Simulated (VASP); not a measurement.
Runs of VASP 6.6.1 on HF. The structure is that of space group F-43m (No. 216), or close to it. The cells are those of the table. 

| task | level | cell | k mesh | cutoff (eV) | gap on the mesh (eV) | pressure (GPa) |
| --- | --- | --- | --- | --- | --- | --- |
| single point | PBEsol | a = 2.450 Å, angles 60.0°, 2 atoms | 8 × 8 × 8 | 600 | 5.48 | -0.6 |
| single point | r2SCAN+rVV10 | a = 2.440 Å, angles 60.0°, 2 atoms | 14 × 14 × 14 | 660 | 6.33 | -0.7 |
| relaxation of cell and atoms | r2SCAN+rVV10 | relaxed from a = 2.450 Å, angles 60.0°, 2 atoms | 12 × 12 × 12 | 660 | (a) | 0.0 |
| single point | r2SCAN+rVV10 | a = 2.440 Å, angles 60.0°, 2 atoms | 12 × 12 × 12 | 660 | 6.33 | -0.7 |

Alike in all rows: potentials or basis VASP PAW PBE potentials, release 64 (H, F); no spin polarisation; smearing fermi-dirac 0.03 eV.

Estimate the missing entries.

(a) 6.36.

Caveats: the PAW data sets were made with another functional, which shifts forces and pressure a little.

A k mesh can miss the band edges.

Time and hardware: 4 timed runs behind this (inputs of 2 atoms) took 3.8 s to 2.7 min of wall time each, on one MPI rank of Intel Xeon (Emerald Rapids) or Intel Xeon 8481C. Of these: PBEsol single point, 3.8 s. Launch command: `mpirun -np 1 vasp_std > vasp.out`. The hosts were shared with other jobs, which can slow a run.
